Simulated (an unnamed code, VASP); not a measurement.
## Two plane-wave programs on SnO2

```xyz
3
Lattice="1.6305 0.9413 4.8403 -1.6305 0.9413 4.8403 0.0000 -1.8827 4.8403" Properties=species:S:1:pos:R:3 pbc="T T T"
Sn    0.0000    0.0000    7.2604
O     0.0000    0.0000    3.4439
O     0.0000    0.0000   11.0769
```

Alike in both runs: task single point; functional r2SCAN; k mesh 8 × 8 × 8; no spin polarisation.

|  | VASP | unnamed code |
| --- | --- | --- |
| version | VASP 6.6.1 | unnamed code |
| potentials or method | VASP PAW PBE potentials, release 64 (Sn_d, O), cutoff 520 eV | plane waves, PAW |
| occupations | gaussian, width 0.01 eV | fixed |
| valence electrons in the cell | 26 | 26 |

The unnamed code gave:

* pressure (GPa): -10.3
* traceless stress, the component that is largest in VASP (GPa): 2.41

Problem. Which values does VASP return?

Solution. Pressure (GPa): -9.5; traceless stress, the component that is largest in VASP (GPa): 1.89.

VASP's potentials were made for PBE, not for r2SCAN.

Time and hardware:

|  | VASP | unnamed code |
| --- | --- | --- |
| wall time | not given | 6.2 s |
| run on | 1 core | 1 thread |
| processor | Intel Xeon Platinum 8559C (Emerald Rapids) | Intel Xeon at 2.3 GHz |
| launch command | `mpirun -np 1 vasp_std > vasp.out` | not recorded |

Each time is that of a single run on a shared host, so it is rough. A time includes anything else that the run computed. The unnamed code was a development build. These times show the scale of the cost.
